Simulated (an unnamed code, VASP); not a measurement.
**One calculation of SiO2, two programs**

The input POSCAR:

```
SiO2
1.0
    4.1854060871      0.0000000000      0.0000000000
    0.0000000000      4.1854060871      0.0000000000
    0.0000000000      0.0000000000      2.6687449852
Si O
2 4
Direct
    0.5000000000      0.5000000000      0.4906323009
    0.0000000000      0.0000000000     -0.0093676991
    0.6938852015      0.6938852015      0.0000000000
    0.1938852015      0.8061147985      0.5000000000
    0.3061147985      0.3061147985      0.0000000000
    0.8061147985      0.1938852015      0.5000000000
```

The input INCAR.step1:

```
ALGO = Normal
EDIFF = 1E-4
ENCUT = 520
GGA = PE
ISMEAR = 0
LASPH = True
LCHARG = False
LREAL = False
LWAVE = True
NBANDS = 25
NELM = 60
PREC = Accurate
SIGMA = 0.05
```

The input INCAR.step2:

```
ALGO = Normal
EDIFF = 1E-6
ENCUT = 520
ISIF = 2
ISMEAR = 0
ISTART = 1
LASPH = True
LCHARG = False
LMIXTAU = True
LREAL = False
LWAVE = False
METAGGA = R2SCAN
NBANDS = 25
NELM = 60
PREC = Accurate
SIGMA = 0.05
```

Contents of KPOINTS:

```
k-points
0
Gamma
  6 6 8
```

Input for the unnamed code:

```yaml
crystal:
  lattice:
    - [4.1854060871, 0.0, 0.0]
    - [0.0, 4.1854060871, 0.0]
    - [0.0, 0.0, 2.6687449852]
  atoms:
    - { symbol: Si, position: [0.5, 0.5, 0.4906323009] }
    - { symbol: Si, position: [0.0, 0.0, -0.0093676991] }
    - { symbol: O, position: [0.6938852015, 0.6938852015, 0.0] }
    - { symbol: O, position: [0.1938852015, 0.8061147985, 0.5] }
    - { symbol: O, position: [0.3061147985, 0.3061147985, 0.0] }
    - { symbol: O, position: [0.8061147985, 0.1938852015, 0.5] }
basis:
  ecutwfc: 500
kpoints:
  mp_grid: { grid: [6, 6, 8] }
hamiltonian:
  xc: r2scan
scf:
  occupations: { method: gaussian, width: 0.05 }
output:
  forces: true
  stress: true
  eigenvalues: true
```

Change from the starting cell: all Si atoms moved +0.025 Å, as atom 1 towards its neighbour atom 1 (Si) at 2.669 Å.

Alike in both runs: task single point; functional r2SCAN; k mesh 6 × 6 × 8; occupations gaussian, width 0.05 eV; no spin polarisation.

```csv
,VASP,unnamed code
version,VASP 6.6.1,unnamed code
potentials or method,"VASP PAW PBE potentials, release 64 (Si, O)","scalar-relativistic, plane waves, PAW"
plane-wave cutoff (eV),520,500
valence electrons in the cell,32,32
```

VASP gave:

* gap on the k mesh at the Fermi level (eV): 6.50
* least direct gap on the mesh (eV): 6.50
* pressure (GPa): 0.6
* traceless stress, the component that is largest in VASP (GPa): 0.69
* rms of the force components (eV/Å): 0.247

**Question.** Estimate the unnamed code's values.

**Answer.** gap on the k mesh at the Fermi level (eV): 6.51; least direct gap on the mesh (eV): 6.51; pressure (GPa): 0.2; traceless stress, the component that is largest in VASP (GPa): 0.09; rms of the force components (eV/Å): 0.241.

VASP's potentials were made for PBE, not for r2SCAN. Atom by atom the forces differ by 0.012 eV/Å (rms over components). With one functional, cell and mesh, what is left measures potentials, basis and numerics.

Time and hardware:

|  | unnamed code | VASP |
| --- | --- | --- |
| wall time | 5.3 s | not given |
| run on | 1 thread | 1 core |
| processor | Intel Xeon 6975P-C (Granite Rapids) | AMD EPYC 9R45 (Zen 5) |
| launch command | `dft run input.yaml --threads 1 --pin off --max-ram 2560MiB --backend cpu --events-out ev --progress --plain --runs-dir out` | `mpirun -np 1 vasp_std > vasp.out` |

Each time is that of a single run on a host shared with other jobs, which can slow it. A run may also have computed things that aren't shown. The unnamed code was a development build.
